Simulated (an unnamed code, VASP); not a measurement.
One calculation of ZnSe, two programs

```
CELL_PARAMETERS angstrom
4.26800 0.00000 0.00000
-2.13400 3.69620 0.00000
0.00000 0.00000 28.00000
ATOMIC_POSITIONS crystal
Zn 0.33333 0.66667 0.50000
Se 0.66667 0.33333 0.50000
```

Alike in both runs: task single point; functional PBE; dispersion D3(BJ); k mesh 9 × 9 × 1; occupations gaussian, width 0.02 eV; no spin polarisation.

|  | VASP | unnamed code |
| --- | --- | --- |
| version | VASP 6.6.1 | unnamed code |
| potentials or method | VASP PAW PBE potentials, release 64 (Zn, Se), cutoff 400 eV | scalar-relativistic, plane waves, PAW |
| valence electrons in the cell | 18 | 28 |

```csv
,VASP,unnamed code,unnamed code less VASP
gap on the k mesh at the Fermi level (eV),1.04,1.04,+0.001
least direct gap on the mesh (eV),1.31,1.32,+0.003
```

VASP's potentials hold 18 valence electrons a cell and the unnamed code's 28, so a difference there can come from the potentials and not from the codes.

Time and hardware:

- unnamed code: 10 s of wall time on 1 thread of an Arm Neoverse V1, started by `dft run input.yaml --threads 1 --pin off --max-ram 3072MiB --backend cpu --events-out ev --progress --plain --runs-dir out`.

Each run was timed once on a shared host, so it is rough. A run may also have computed things that aren't shown. The unnamed code was a development build.
